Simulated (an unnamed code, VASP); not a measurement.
**One calculation of AlSi2B, two programs**

File INCAR:

```
SYSTEM = AlSi2B
PREC = Accurate
ENCUT = 600
EDIFF = 1E-7
ISMEAR = 0
SIGMA = 0.1
LREAL = .FALSE.
LASPH = .TRUE.
NELM = 60
ALGO = Normal
ISIF = 3
LWAVE = .FALSE.
LCHARG = .FALSE.
GGA = PE
IBRION = 2
NSW = 90
EDIFFG = -0.04
```

The input KPOINTS:

```
regular mesh
0
G
  6 6 4
  0 0 0
```

The input POSCAR:

```
AlSi2B
1.0
    3.1574923400      0.0000000000      0.0000000000
   -1.5787461700      2.7344685800      0.0000000000
    0.0000000000      0.0000000000      7.4031388800
Al Si B
1 2 1
Direct
    0.0000000000      0.0000000000      0.0000000000
    0.3333333300      0.6666666700      0.2654210200
    0.3333333300      0.6666666700      0.7345789800
    0.6666666700      0.3333333300      0.5000000000
```

Input for the unnamed code:

```yaml
crystal:
  lattice:
    - [3.15749234, 0.0, 0.0]
    - [-1.57874617, 2.73446858, 0.0]
    - [0.0, 0.0, 7.40313888]
  atoms:
    - { symbol: Al, position: [0.0, 0.0, 0.0] }
    - { symbol: Si, position: [0.33333333, 0.66666667, 0.26542102] }
    - { symbol: Si, position: [0.33333333, 0.66666667, 0.73457898] }
    - { symbol: B, position: [0.66666667, 0.33333333, 0.5] }
basis:
  ecutwfc: 420
kpoints:
  mp_grid: { grid: [6, 6, 4] }
hamiltonian:
  xc: pbe
scf:
  occupations: { method: gaussian, width: 0.1 }
  lower_state_search: "off"
output:
  forces: true
  stress: true
  eigenvalues: true
relax:
  adjacent_minimum: "off"
  f_tol: 0.04
  max_steps: 70
  cell: { stress_tol: 0.4 }
```

Alike in both runs: task relaxation of cell and atoms; functional PBE; k mesh 6 × 6 × 4; occupations gaussian, width 0.1 eV; no spin polarisation.

```csv
,VASP,unnamed code
version,VASP 6.6.1,unnamed code
potentials or method,"VASP PAW PBE potentials, release 64 (Al, Si, B), cutoff 600 eV","scalar-relativistic, plane waves, PAW"
valence electrons in the cell,14,14
```

|  | VASP | unnamed code | unnamed code less VASP |
| --- | --- | --- | --- |
| gap on the k mesh at the Fermi level, each at its own relaxed structure (eV) | none | none | - |
| relaxed volume (Å³/atom) | 13.48 | 13.51 | +0.032 |
| relaxed cell length with the largest relative difference (Å) | 6.423 | 6.431 | +0.0072 |

A gap of «none» marks a metal or a gap that the smearing closes.

The k mesh is coarse, so the values compare programs but aren't converged. Noted on VASP's run: the volume moved by over 15 %.

Time and hardware:

|  | unnamed code | VASP |
| --- | --- | --- |
| wall time | 20 s | not given |
| run on | 1 thread | 1 core |
| processor | Arm Neoverse V2 | Intel Xeon 6975P-C (Granite Rapids) |
| launch command | `dft run input.yaml --threads 1 --pin off --max-ram 2048MiB --backend cpu --events-out ev --progress --plain --runs-dir out` | `mpirun -np 1 vasp_std > vasp.out` |

Each run was timed once on a host shared with other jobs, which can slow it. The unnamed code's time covers its whole relaxation, of 10 steps. The unnamed code was a development build.
